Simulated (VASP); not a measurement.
Write the native input for VASP 6.6.1 that does the following.

| Quantity | Value |
| --- | --- |
| Task | single point |
| Functional | PBE |
| Potentials or basis | VASP PAW PBE potentials, release 64 (Zr_sv, C) |
| Cutoff | 520 eV |
| k mesh | 16 × 16 × 16 |
| Occupations | gaussian, width 0.1 eV |
| Spin | no spin polarisation |
| Dipole correction | no |
| k mesh for the DOS | 24 × 24 × 24 |
| Occupations for the DOS | tetrahedron |
| Further INCAR settings | ALGO = Normal; EDIFF = 1e-06 |

ZrC:

```
Zr C
1.0
     0.00000    2.33500    2.33500
     2.33500    0.00000    2.33500
     2.33500    2.33500    0.00000
Zr C
1 1
Direct
  0.00000 0.00000 0.00000
  0.50000 0.50000 0.50000
```

These files were run (other wordings do the same):

POSCAR

```
ZrC
1.0
    0.0000000000      2.3350000000      2.3350000000
    2.3350000000      0.0000000000      2.3350000000
    2.3350000000      2.3350000000      0.0000000000
Zr C
1 1
Direct
    0.0000000000      0.0000000000      0.0000000000
    0.5000000000      0.5000000000      0.5000000000
```

INCAR.step1

```
SYSTEM = ZrC
PREC = Accurate
ENCUT = 520
EDIFF = 1E-6
ISMEAR = 0
SIGMA = 0.1
LREAL = .FALSE.
LASPH = .TRUE.
NELM = 120
ALGO = Normal
ISIF = 2
LWAVE = .FALSE.
LCHARG = .TRUE.
LMAXMIX = 4
GGA = PE
NBANDS = 15
GGA_COMPAT = .FALSE.
NEDOS = 2001
LORBIT = 11
```

KPOINTS.step1

```
regular mesh
0
G
  16 16 16
  0 0 0
```

INCAR.step2

```
SYSTEM = ZrC
PREC = Accurate
ENCUT = 520
EDIFF = 1E-6
ISMEAR = -5
SIGMA = 0.1
LREAL = .FALSE.
LASPH = .TRUE.
NELM = 120
ALGO = Normal
ISIF = 2
LWAVE = .FALSE.
LCHARG = .FALSE.
LMAXMIX = 4
GGA = PE
LORBIT = 11
NEDOS = 2001
ICHARG = 11
GGA_COMPAT = .FALSE.
```

KPOINTS.step2

```
regular mesh
0
G
  24 24 24
  0 0 0
```

Potentials or basis: VASP PAW PBE potentials, release 64 (Zr_sv, C).

Run with:

```sh
$ cat potpaw_PBE.64/Zr_sv/POTCAR potpaw_PBE.64/C/POTCAR > POTCAR
$ cp INCAR.step1 INCAR
$ cp KPOINTS.step1 KPOINTS
$ mpirun -np 1 vasp_std > vasp.out
$ cp INCAR.step2 INCAR
$ cp KPOINTS.step2 KPOINTS
$ mpirun -np 1 vasp_std > vasp.out
```

It gave:

| Property | Result |
| --- | --- |
| Valence electrons inside the program's atomic spheres | Zr 9.88; C 2.38 |

It took 2.3 min on 1 thread of Intel Xeon 8481C, with other jobs on the host, peak memory 0.26 GiB.
